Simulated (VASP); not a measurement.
# TiSnPd in VASP: single point with r2SCAN

Aim: the single point of TiSnPd with r2SCAN.

All numbers are computed with VASP 6.6.1; they aren't measurements. Logs are shortened: lines on timing, memory, paths and dates and some standing lists are left out, and cuts for length are marked.

**1. The cell of the first run**

The cell holds a slab with vacuum, 3 atoms: a = 4.401 Å, b = 4.349 Å, c = 19.670 Å, α = 90.00°, β = 90.00°, γ = 60.28°.

**2. Single point, r2SCAN**

Contents of POSCAR:

```
TiSnPd
1.0
   -4.4010860000      0.0000000000      0.0000000000
   -2.1559960000      3.7769120000      0.0000000000
    0.0000000000      0.0000000000    -19.6696982700
Sn Ti Pd
1 1 1
Direct
    0.4650630000      0.4380460000      0.5678632200
    0.7953740000      0.7484840000      0.4778487200
    0.4138570000      0.4818750000      0.4321367800
```

Contents of INCAR.step1:

```
ALGO = Normal
DIPOL = 0.5 0.5 0.493
EDIFF = 1E-5
ENCUT = 440
GGA = PE
GGA_COMPAT = False
IDIPOL = 3
ISMEAR = -1
LASPH = True
LCHARG = False
LDIPOL = True
LREAL = False
LWAVE = True
NBANDS = 25
NELM = 120
NELMDL = -8
PREC = Accurate
SIGMA = 0.1
```

Contents of INCAR.step2:

```
ALGO = Normal
DIPOL = 0.5 0.5 0.493
EDIFF = 1E-6
ENCUT = 440
GGA_COMPAT = False
IDIPOL = 3
ISIF = 2
ISMEAR = -1
ISTART = 1
LASPH = True
LCHARG = False
LDIPOL = True
LMIXTAU = True
LREAL = False
LWAVE = False
METAGGA = R2SCAN
NBANDS = 25
NELM = 120
PREC = Accurate
SIGMA = 0.1
```

Contents of KPOINTS:

```
Automatic mesh
0
Gamma
  5 5 1
  0.5 0.5 0
```

Potentials or basis: VASP PAW PBE potentials, release 64 (Sn_d, Ti_sv, Pd).

Started as:

```sh
> cat potpaw_PBE.64/Sn_d/POTCAR potpaw_PBE.64/Ti_sv/POTCAR potpaw_PBE.64/Pd/POTCAR > POTCAR
> cp INCAR.step1 INCAR
> mpirun -np 1 vasp_std > vasp.out
> cp INCAR.step2 INCAR
> mpirun -np 1 vasp_std > vasp.out
```

OUTCAR:

```text
EDIFF = 1E-6
   ENCUT = 440
   ISIF = 2
   ISMEAR = -1
   ISTART = 1
   LASPH = True
   LREAL = False
   METAGGA = R2SCAN
   NELM = 120
   PREC = Accurate

 ion  position               nearest neighbor table
   1  0.465  0.438  0.568-   3 2.68   2 3.00   2 3.11   2 3.15
   2  0.795  0.748  0.478-   3 2.54   3 2.63   3 2.91   1 3.00   1 3.11   1 3.15
   3  0.414  0.482  0.432-   2 2.54   2 2.63   1 2.68   2 2.91

  LATTYP: Found a simple monoclinic cell.
 ALAT       =     4.3489519436
 B/A-ratio  =     4.5228594211
 C/A-ratio  =     1.0103127731
 COS(beta)  =    -0.4932199032

  Lattice vectors:

 A1 = (  -2.1559960000,   3.7769120000,   0.0000000000)
 A2 = (   0.0000000000,   0.0000000000, -19.6696982700)
 A3 = (  -2.2450900000,  -3.7769120000,   0.0000000000)

Analysis of symmetry for initial positions (statically):
=====================================================================
 Subroutine PRICEL returns:
 Original cell was already a primitive cell.

 Routine SETGRP: Setting up the symmetry group for a
 simple monoclinic supercell.

 Subroutine GETGRP returns: Found  1 space group operations
 (whereof  1 operations were pure point group operations)
 out of a pool of  4 trial point group operations.

The static configuration has the point symmetry C_1 .

Analysis of symmetry for dynamics (positions and initial velocities):
=====================================================================
 Subroutine PRICEL returns:
 Original cell was already a primitive cell.

 Routine SETGRP: Setting up the symmetry group for a
 simple monoclinic supercell.

 Subroutine GETGRP returns: Found  1 space group operations
 (whereof  1 operations were pure point group operations)
 out of a pool of  4 trial point group operations.

The dynamic configuration has the point symmetry C_1 .

 Subroutine INISYM returns: Found  1 space group operations
 (whereof  1 operations are pure point group operations),
 and found     1 'primitive' translations

----------------------------------------------------------------------------------------

                                     Primitive cell

  volume of cell :     326.9598

  direct lattice vectors                    reciprocal lattice vectors
    -4.401086000  0.000000000  0.000000000    -0.227216646 -0.129703361  0.000000000
    -2.155996000  3.776912000  0.000000000     0.000000000  0.264766561  0.000000000
     0.000000000  0.000000000-19.669698270     0.000000000  0.000000000 -0.050839621

  length of vectors
     4.401086000  4.348951944 19.669698270     0.261630209  0.264766561  0.050839621

  position of ions in fractional coordinates (direct lattice)
     0.465063000  0.438046000  0.567863220
     0.795374000  0.748484000  0.477848720
     0.413857000  0.481875000  0.432136780

  ion indices of the primitive-cell ions
   primitive index   ion index
                 1           1
                 2           2
                 3           3

----------------------------------------------------------------------------------------

 KPOINTS: Automatic mesh

Automatic generation of k-mesh.
 Grid dimensions read from file:
 generate k-points for:    5    5    1

 Generating k-lattice:

  Cartesian coordinates                     Fractional coordinates (reciprocal lattice)
    -0.045443329 -0.025940672  0.000000000     0.200000000 -0.000000000  0.000000000
     0.000000000  0.052953312  0.000000000     0.000000000  0.200000000  0.000000000
     0.000000000  0.000000000 -0.050839621     0.000000000  0.000000000  1.000000000

  Length of vectors
     0.052326042  0.052953312  0.050839621

  Shift w.r.t. Gamma in fractional coordinates (k-lattice)
     0.500000000  0.500000000  0.000000000

 Subroutine IBZKPT returns following result:
 ===========================================

 Found     13 irreducible k-points:

 Following reciprocal coordinates:
            Coordinates               Weight
  0.100000  0.100000  0.000000      2.000000
  0.300000  0.100000  0.000000      2.000000
  0.500000  0.100000  0.000000      2.000000
 -0.300000  0.100000  0.000000      2.000000
 -0.100000  0.100000  0.000000      2.000000
  0.100000  0.300000  0.000000      2.000000
  0.300000  0.300000  0.000000      2.000000
  0.500000  0.300000  0.000000      2.000000
 -0.300000  0.300000  0.000000      2.000000
 -0.100000  0.300000  0.000000      2.000000
  0.100000  0.500000  0.000000      2.000000
  0.300000  0.500000  0.000000      2.000000
  0.500000  0.500000  0.000000      1.000000
   k-points           NKPTS =     13   k-points in BZ     NKDIM =     13   number of bands    NBANDS=     25
   number of dos      NEDOS =    301   number of ions     NIONS =      3
   total plane-waves  NPLWV = 126000
   dimension x,y,z NGX =    30 NGY =   30 NGZ =  140
   dimension x,y,z NGXF=    60 NGYF=   60 NGZF=  280
   ions per type =               1   1   1
   NGX,Y,Z   is equivalent  to a cutoff of  11.33, 11.47, 11.83 a.u.
   NGXF,Y,Z  is equivalent  to a cutoff of  22.66, 22.94, 23.67 a.u.
 SYSTEM =  unknown system
   PREC   = accura    normal or accurate (medium, high low for compatibility)
   ISTART =      1    job   : 0-new  1-cont  2-samecut
   ICHARG =      0    charge: 1-file 2-atom 10-const
   ISPIN  =      1    spin polarized calculation?
   LNONCOLLINEAR =      F non collinear calculations
   LSORBIT =      F    spin-orbit coupling
   LASPH  =      T    aspherical Exc in radial PAW
   ENCUT  =  440.0 eV  32.34 Ry    5.69 a.u.   7.53  7.44 33.64*2*pi/ulx,y,z
   NELM   =    120;   NELMIN=  2; NELMDL=  0     # of ELM steps
   EDIFF  = 0.1E-05   stopping-criterion for ELM
   LREAL  =      F    real-space projection
   EDIFFG = 0.1E-04   stopping-criterion for IOM
   NSW    =      0    number of steps for IOM
   IBRION =     -1    ionic relax: 0-MD 1-quasi-New 2-CG
   NFREE  =      0    steps in history (QN), initial steepest desc. (CG)
   ISIF   =      2    stress and relaxation
   ISYM   =      2    0-nonsym 1-usesym 2-fastsym
   POTIM  = 0.5000    time-step for ionic-motion
   TEBEG  =    0.0;   TEEND  =   0.0 temperature during run
   PSTRESS=    0.0 pullay stress
   NELECT =      36.0000    total number of electrons
   NUPDOWN=      -1.0000    fix difference up-down
   EMIN   =  10.00;   EMAX   =-10.00  energy-range for DOS
   EFERMI =   0.00;   METHOD = LEGACY
   ISMEAR =    -1;   SIGMA  =   0.10  broadening in eV -4-tet -1-fermi 0-gaus
   EFERMI_NEDOS =   21; number of points for ismear=-14 and -15
   IALGO  =     38    algorithm
   IMIX   =      4    mixing-type and parameters
     AMIX     =   0.40;   BMIX     =  1.00
     AMIX_MAG =   1.60;   BMIX_MAG =  1.00
  volume/ion in A,a.u.               =     108.99       735.48
  Fermi-wavevector in a.u.,A,eV,Ry     =   0.784653  1.482779  8.376835  0.615680
  Thomas-Fermi vector in A             =   1.888829
   LORBIT       =      0    0 simple, 1 ext, 2 COOP (PROOUT), +10 PAW based schemes
   METAGGA = R2SCAN    functional components
   LHFCALC =     F    Hartree Fock is set to
   AEXX    =    0.0000 exact exchange contribution
   IVDW    =     0    specifies the selected vdW correction
   LEPSILON=     F    determine dielectric tensor
   LRPA    =     F    only Hartree local field effects (RPA)
 non-spin polarized calculation
  energy-cutoff  :      440.00
  volume of cell :      326.96
 maximum number of plane-waves:      6903
   NGX = 15   NGY = 15   NGZ = 67

 dipolmoment           0.000000      0.000000      0.007859 electrons x Angstroem

 number of electron      35.9999999 magnetization

 dipolmoment           0.000000      0.000000     -0.013134 electrons x Angstroem

 Free energy of the ion-electron system (eV)
  ---------------------------------------------------
  ext. energy  EPLUGINS =         0.00000000
  ---------------------------------------------------
  free energy    TOTEN  =       -58.08686216 eV

  energy without entropy =      -57.90371989  energy(sigma->0) =      -57.99529103

 E-fermi :  -1.8047     XC(G=0):  -3.2008

 val. band max:       -1.8110436335   @ k =   0.1000   0.3000   0.0000
 cond. band min:      -1.8029545156   @ k =   0.1000   0.5000   0.0000
 fundamental gap:      0.0080891179
 Fermi energy:        -1.8047038248

 k-point     1 :       0.1000    0.1000    0.0000
  band No.  band energies     occupation
      1     -61.9240      2.00000
      2     -37.1728      2.00000
      3     -37.1178      2.00000
      4     -37.0807      2.00000
      5     -23.5664      2.00000
      6     -23.5546      2.00000
[... 17 lines left out ...]
     24       1.4829      0.00000
     25       2.2511      0.00000

 k-point     2 :       0.3000    0.1000    0.0000
  band No.  band energies     occupation
      1     -61.9237      2.00000
      2     -37.1750      2.00000
      3     -37.1180      2.00000
      4     -37.0800      2.00000
      5     -23.5658      2.00000
      6     -23.5538      2.00000
[... 17 lines left out ...]
     24       0.8756      0.00000
     25       2.6428      0.00000

 k-point     3 :       0.5000    0.1000    0.0000
  band No.  band energies     occupation
      1     -61.9234      2.00000
      2     -37.1774      2.00000
      3     -37.1181      2.00000
      4     -37.0794      2.00000
      5     -23.5658      2.00000
      6     -23.5513      2.00000
[... 17 lines left out ...]
     24       0.2405      0.00000
     25       1.4975      0.00000

 k-point     4 :      -0.3000    0.1000    0.0000
  band No.  band energies     occupation
      1     -61.9236      2.00000
      2     -37.1766      2.00000
      3     -37.1180      2.00000
      4     -37.0797      2.00000
      5     -23.5657      2.00000
      6     -23.5511      2.00000
[... 17 lines left out ...]
     24       0.5112      0.00000
     25       1.7480      0.00000

 k-point     5 :      -0.1000    0.1000    0.0000
  band No.  band energies     occupation
      1     -61.9240      2.00000
      2     -37.1737      2.00000
      3     -37.1177      2.00000
      4     -37.0805      2.00000
      5     -23.5659      2.00000
      6     -23.5532      2.00000
[... 17 lines left out ...]
     24       1.2378      0.00000
     25       2.4446      0.00000

 k-point     6 :       0.1000    0.3000    0.0000
  band No.  band energies     occupation
      1     -61.9238      2.00000
      2     -37.1735      2.00000
      3     -37.1198      2.00000
      4     -37.0804      2.00000
      5     -23.5635      2.00000
      6     -23.5526      2.00000
[... 17 lines left out ...]
     24       0.7579      0.00000
     25       2.8084      0.00000

 k-point     7 :       0.3000    0.3000    0.0000
  band No.  band energies     occupation
      1     -61.9237      2.00000
      2     -37.1738      2.00000
      3     -37.1201      2.00000
      4     -37.0799      2.00000
      5     -23.5641      2.00000
      6     -23.5547      2.00000
[... 17 lines left out ...]
     24       0.8120      0.00000
     25       2.1521      0.00000

 k-point     8 :       0.5000    0.3000    0.0000
  band No.  band energies     occupation
      1     -61.9234      2.00000
      2     -37.1756      2.00000
      3     -37.1202      2.00000
      4     -37.0794      2.00000
      5     -23.5631      2.00000
      6     -23.5540      2.00000
[... 17 lines left out ...]
     24       0.2341      0.00000
     25       1.7232      0.00000

 k-point     9 :      -0.3000    0.3000    0.0000
  band No.  band energies     occupation
      1     -61.9235      2.00000
      2     -37.1763      2.00000
      3     -37.1200      2.00000
      4     -37.0795      2.00000
      5     -23.5629      2.00000
      6     -23.5510      2.00000
[... 17 lines left out ...]
     24       0.2669      0.00000
     25       1.7160      0.00000

 k-point    10 :      -0.1000    0.3000    0.0000
  band No.  band energies     occupation
      1     -61.9237      2.00000
      2     -37.1751      2.00000
      3     -37.1197      2.00000
      4     -37.0801      2.00000
      5     -23.5630      2.00000
      6     -23.5507      2.00000
[... 17 lines left out ...]
     24       0.4252      0.00000
     25       1.8186      0.00000

 k-point    11 :       0.1000    0.5000    0.0000
  band No.  band energies     occupation
      1     -61.9237      2.00000
      2     -37.1749      2.00000
      3     -37.1210      2.00000
      4     -37.0800      2.00000
      5     -23.5617      2.00000
      6     -23.5505      2.00000
[... 17 lines left out ...]
     24       0.1379      0.00000
     25       1.5698      0.00000

 k-point    12 :       0.3000    0.5000    0.0000
  band No.  band energies     occupation
      1     -61.9235      2.00000
      2     -37.1746      2.00000
      3     -37.1213      2.00000
      4     -37.0797      2.00000
      5     -23.5621      2.00000
      6     -23.5531      2.00000
[... 17 lines left out ...]
     24       0.4417      0.00000
     25       1.7386      0.00000

 k-point    13 :       0.5000    0.5000    0.0000
  band No.  band energies     occupation
      1     -61.9234      2.00000
      2     -37.1745      2.00000
      3     -37.1215      2.00000
      4     -37.0795      2.00000
      5     -23.5630      2.00000
      6     -23.5547      2.00000
[... 17 lines left out ...]
     24       0.2381      0.00000
     25       1.5791      0.00000

------------------------ aborting loop because EDIFF is reached ----------------------------------------

 vacuum level on the upper side and lower side of the slab       (xc-potential included)         0.088        -0.056

  FORCE on cell =-STRESS in cart. coord.  units (eV):
  Direction    XX          YY          ZZ          XY          YZ          ZX
  --------------------------------------------------------------------------------------
  -------------------------------------------------------------------------------------
  Total       -4.9995709     -5.6865267     -1.6554224      0.0079180     -0.1542963     -0.1599815
  in kB      -24.4990304    -27.8652693     -8.1119448      0.0387999     -0.7560868     -0.7839455
  external PRESSURE =     -20.1587482 kB  Pullay stress =       0.0000000 kB

 VOLUME and BASIS-vectors are now :
 -----------------------------------------------------------------------------
  energy-cutoff  :      440.00
  volume of cell :      326.96
      direct lattice vectors                 reciprocal lattice vectors
    -4.401086000  0.000000000  0.000000000    -0.227216646 -0.129703361  0.000000000
    -2.155996000  3.776912000  0.000000000     0.000000000  0.264766561  0.000000000
     0.000000000  0.000000000-19.669698270     0.000000000  0.000000000 -0.050839621

 POSITION                                       TOTAL-FORCE (eV/Angst)
 -----------------------------------------------------------------------------------
     -2.99121      1.65446    -11.16970         0.035404     -0.123807      0.853379
     -5.11424      2.82696     -9.39914         0.074826      0.534665     -0.750413
     -2.86034      1.82000     -8.50000        -0.110230     -0.410858     -0.102965
 -----------------------------------------------------------------------------------
    total drift:                               -0.002751     -0.001591      0.004664

  FREE ENERGIE OF THE ION-ELECTRON SYSTEM (eV)
  ---------------------------------------------------
  free  energy   TOTEN  =       -58.0868621638 eV

  energy  without entropy=      -57.9037198901  energy(sigma->0) =      -57.99529103

 vacuum level on the upper side and lower side of the slab         2.509         2.360
```

Run time: 12 min. Hardware: 1 thread of Intel Xeon (Emerald Rapids), shared host; peak memory 0.44 GiB.

Results:

```yaml
Free_energy: -58.0869 eV
Largest_force: 0.924 eV/Å
Band_gap_on_the_k_mesh: zero (bands 18 and 19 overlap by 0.21 eV)
```

Forces in eV/Å, atoms in the order of the input:
```
Sn   0.035 -0.124  0.853
Ti   0.075  0.535 -0.750
Pd  -0.110 -0.411 -0.103
```

Caveat: the PAW data sets were made with another functional, which shifts forces and pressure a little; spin-orbit coupling is left out, which moves the levels of the heavy elements.
